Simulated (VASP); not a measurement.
Ge, 3 atoms in the cell. It takes space group P6/mmm (No. 191, hexagonal). Conventional cell: a = 4.909 Å, b = 4.909 Å, c = 2.786 Å, α = 90.00°, β = 90.00°, γ = 120.00°. Within 3.7 Å of Ge (site symmetry 6/mmm) lie 14 Ge at 2.79 to 3.16 Å. Ge (site symmetry -6m2) has 11 Ge at 2.79 to 3.16 Å within 3.7 Å. This isn't the form of Ge at room conditions, which is diamond.

| Item | Value |
| --- | --- |
| Program | VASP 6.6.1 |
| Task | single point |
| Functional | PBE |
| Potentials or basis | VASP PAW PBE potentials, release 64 (Ge_d) |
| Cutoff | 520 eV |
| k mesh | 10 × 10 × 15 |
| Occupations | fermi-dirac, width 0.1 eV |
| Spin | no spin polarisation |
| Dipole correction | no |
| Further INCAR settings | ALGO = Normal; EDIFF = 1e-07; NBANDS = 28 |

Potentials or basis: VASP PAW PBE potentials, release 64 (Ge_d).

Run with:

```bash
$ cat potpaw_PBE.64/Ge_d/POTCAR > POTCAR
$ mpirun -np 1 vasp_std > vasp.out
```

Hardware: 1 thread of Oxide Virtual Turin-like Processor, on a shared host.

Problem. How long does it take, and how much memory?

Solution. Run time: 5.3 min on 1 thread of Oxide Virtual Turin-like Processor (shared host), peak memory 0.24 GiB. Counts: scf iterations 13, k points 112.
